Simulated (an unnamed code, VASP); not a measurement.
Two plane-wave programs on KCl

File INCAR:

```
ALGO     = Normal         # electronic algorithm
EDIFF    = 1E-7           # SCF threshold, eV
ENCUT    = 520            # plane-wave cutoff, eV
GGA      = PS             # functional
ISIF     = 2              # what is computed and relaxed
ISMEAR   = 0              # smearing method
LASPH    = True           # aspherical terms in the spheres
LCHARG   = False          # write CHGCAR
LREAL    = False          # projectors in reciprocal space
LWAVE    = False          # write WAVECAR
NBANDS   = 24             # bands
NELM     = 80             # most SCF steps
PREC     = Accurate       # precision mode
SIGMA    = 0.05           # smearing width, eV
```

File KPOINTS:

```
k-points
0
Gamma
  6 6 6
```

Contents of POSCAR:

```
KCl
1.0
    0.0000000000     -3.1207041401     -2.9022548503
   -3.1207041401      0.0000000000     -2.9022548503
    3.1207041401      3.1207041401     -5.8045097006
K Cl
2 2
Direct
    0.5000000000      0.5000000000      0.5000000000
    0.0000000000      1.0000000000      0.0000000000
    0.7609961857      0.7549528727      0.7500000000
    0.2390038143      0.2450471273      0.2500000000
```

Input for the unnamed code:

```yaml
crystal:
  lattice:
    - [0.0, -3.1207041401, -2.9022548503]
    - [-3.1207041401, 0.0, -2.9022548503]
    - [3.1207041401, 3.1207041401, -5.8045097006]
  atoms:
    - { symbol: K, position: [0.5, 0.5, 0.5] }
    - { symbol: K, position: [0.0, 1.0, 0.0] }
    - { symbol: Cl, position: [0.7609961857, 0.7549528727, 0.75] }
    - { symbol: Cl, position: [0.2390038143, 0.2450471273, 0.25] }
basis:
  ecutwfc: 420
kpoints:
  mp_grid: { grid: [6, 6, 6] }
hamiltonian:
  xc: pbesol
scf:
  occupations: { method: gaussian, width: 0.05 }
output:
  forces: true
  stress: true
  eigenvalues: true
```

Change from the starting cell: mode 7 frozen in at -0.062 Å, normal strain along z -0.0700.

Alike in both runs: task single point; functional PBEsol; k mesh 6 × 6 × 6; occupations gaussian, width 0.05 eV; no spin polarisation.

|  | VASP | unnamed code |
| --- | --- | --- |
| version | VASP 6.6.1 | unnamed code |
| potentials or method | VASP PAW PBE potentials, release 64 (K_sv, Cl) | scalar-relativistic, plane waves, PAW |
| plane-wave cutoff (eV) | 520 | 420 |
| valence electrons in the cell | 32 | 32 |

|  | VASP | unnamed code | unnamed code less VASP |
| --- | --- | --- | --- |
| gap on the k mesh at the Fermi level (eV) | 5.24 | 5.24 | +0.006 |
| least direct gap on the mesh (eV) | 5.24 | 5.24 | +0.006 |
| pressure (GPa) | 2.2 | 2.1 | -0.08 |
| traceless stress, the component that is largest in VASP (GPa) | 3.21 | 3.14 | -0.069 |
| rms of the force components (eV/Å) | 0.081 | 0.079 | -0.0016 |

VASP's potentials were made for PBE, not for PBEsol. Atom by atom the forces differ by 0.002 eV/Å (rms over components). With one functional, cell and mesh, what is left measures potentials, basis and numerics.

Time and hardware:

- unnamed code: 5.9 s of wall time on 1 thread of an Intel Xeon 6975P-C (Granite Rapids), started by `dft run input.yaml --threads 1 --pin off --max-ram 2048MiB --backend cpu --events-out ev --progress --plain --runs-dir out`.

Each time is that of a single run on a shared host, so it is rough. A time includes anything else that the run computed. The unnamed code was a development build.
